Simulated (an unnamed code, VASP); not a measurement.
**One calculation of BaO, two programs**

The input INCAR:

```
SYSTEM = BaO
  ALGO = Normal
  EDIFF = 1E-8
  ENCUT = 520
  GGA = PE
  GGA_COMPAT = .FALSE.
  ISIF = 2
  ISMEAR = -1
  LASPH = .TRUE.
  LCHARG = .FALSE.
  LEFG = .TRUE.
  LREAL = .FALSE.
  LWAVE = .FALSE.
  NBANDS = 15
  NELM = 120
  PREC = Accurate
  SIGMA = 0.02
```

KPOINTS

```
k-points
0
G
  8 8 8
  0 0 0
```

Contents of POSCAR:

```
BaO
1.0
    0.0000000000      2.8325000000      2.7500000000
    2.8325000000      0.0000000000      2.7500000000
    2.8325000000      2.8325000000      0.0000000000
Ba O
1 1
Direct
    0.0000000000      0.0000000000      0.0000000000
    0.5000000000      0.5000000000      0.5000000000
```

Input for the unnamed code:

```yaml
crystal:
  lattice:
    - [0.0, 2.8325, 2.75]
    - [2.8325, 0.0, 2.75]
    - [2.8325, 2.8325, 0.0]
  atoms:
    - { symbol: Ba, position: [0.0, 0.0, 0.0] }
    - { symbol: O, position: [0.5, 0.5, 0.5] }
kpoints:
  mp_grid: { grid: [8, 8, 8] }
scf:
  occupations: { method: fermi_dirac, width: 0.02 }
hamiltonian:
  xc: pbe
  pseudopotentials: { kind: all_electron, datasets: crystal }
output:
  forces: true
  stress: true
  eigenvalues: true
  efg: { contact_densities: true }
```

Change from the starting cell: equal xx and yy strain of +3 %, crystal datasets.

Alike in both runs: task electric field gradients; functional PBE; k mesh 8 × 8 × 8; occupations fermi-dirac, width 0.02 eV; no spin polarisation.

|  | VASP | unnamed code |
| --- | --- | --- |
| version | VASP 6.6.1 | unnamed code |
| potentials or method | VASP PAW PBE potentials, release 64 (Ba_sv, O), cutoff 520 eV | all-electron PAW with datasets made for the crystal, scalar-relativistic |

```csv
,VASP,unnamed code,unnamed code less VASP
gap on the k mesh at the Fermi level (eV),1.92,1.98,+0.069
pressure (GPa),0.3,-1.1,-1.47
"traceless stress, the component that is largest in VASP (GPa)",1.67,1.26,-0.415
size of Vzz on the site where it differs most (V/Å²),45.6,42.2,-3.34
```

The unnamed code ran all-electron here, and VASP with PAW potentials.

Neither program's run includes spin-orbit coupling.

Run times:

- unnamed code: 16 s of wall time on 1 thread of an AMD EPYC 7R43 (Zen 3), started by `dft run input.yaml --threads 1 --pin off --max-ram 3072MiB --backend cpu --events-out ev --progress --plain --runs-dir out`.

Each run was timed once on a host shared with other jobs, which can slow it. A time includes anything else that the run computed. The unnamed code was a development build.
